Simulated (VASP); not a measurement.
Write the native input for VASP 6.6.1 that does the following.

```
Task                   : single point
Functional             : PBE
Potentials or basis    : VASP PAW PBE potentials, release 64 (Hf_pv, H)
Cutoff                 : 500 eV
k mesh                 : 6 × 6 × 4
Occupations            : gaussian, width 0.1 eV
Spin                   : no spin polarisation
Dipole correction      : no
Further INCAR settings : ALGO = Normal; EDIFF = 1e-06; NBANDS = 24
```

The structure of Hf3H2 lies in POSCAR:

```
Hf3H2
1.0
    3.7181653255      0.0000000000      0.0000000000
   -1.8590826627      3.2200256273      0.0000000000
    0.0000000000      0.0000000000      5.7848612805
Hf H
3 2
Direct
    0.0000000000      0.0000000000      0.0000000000
    0.3333333333      0.6666666667      0.6450000000
    0.6666666667      0.3333333333      0.3550000000
    0.3333333333      0.6666666667      0.2450000000
    0.6666666667      0.3333333333      0.7550000000
```

These files were run (other wordings do the same):

INCAR

```
SYSTEM = Hf3H2
PREC = Accurate
ENCUT = 500
EDIFF = 1E-6
ISMEAR = 0
SIGMA = 0.1
LREAL = .FALSE.
LASPH = .TRUE.
NELM = 120
ALGO = Normal
ISIF = 2
LWAVE = .FALSE.
LCHARG = .TRUE.
GGA = PE
LELF = .TRUE.
LVHAR = .TRUE.
NBANDS = 24
GGA_COMPAT = .FALSE.
```

KPOINTS

```
regular mesh
0
G
  6 6 4
  0 0 0
```

Potentials or basis: VASP PAW PBE potentials, release 64 (Hf_pv, H).

The run is started by

```bash
$ cat potpaw_PBE.64/Hf_pv/POTCAR potpaw_PBE.64/H/POTCAR > POTCAR
$ mpirun -np 1 vasp_std > vasp.out
```

Results of the run:

- Pressure: 5.6 GPa
- Largest force: 2.309 eV/Å
- Band gap on the k mesh: zero (bands 16 and 17 overlap by 1.22 eV)

Caveat: the stress differs along the axes, from -0 to 17 GPa; spin-orbit coupling is left out, which moves the levels of the heavy elements; forces of over 1 eV/Å act on the atoms, so gaps and moduli don't describe the material at rest.

Run time: 44 s on 1 thread of Intel Xeon 8481C, with other jobs on the host, peak memory 0.19 GiB.
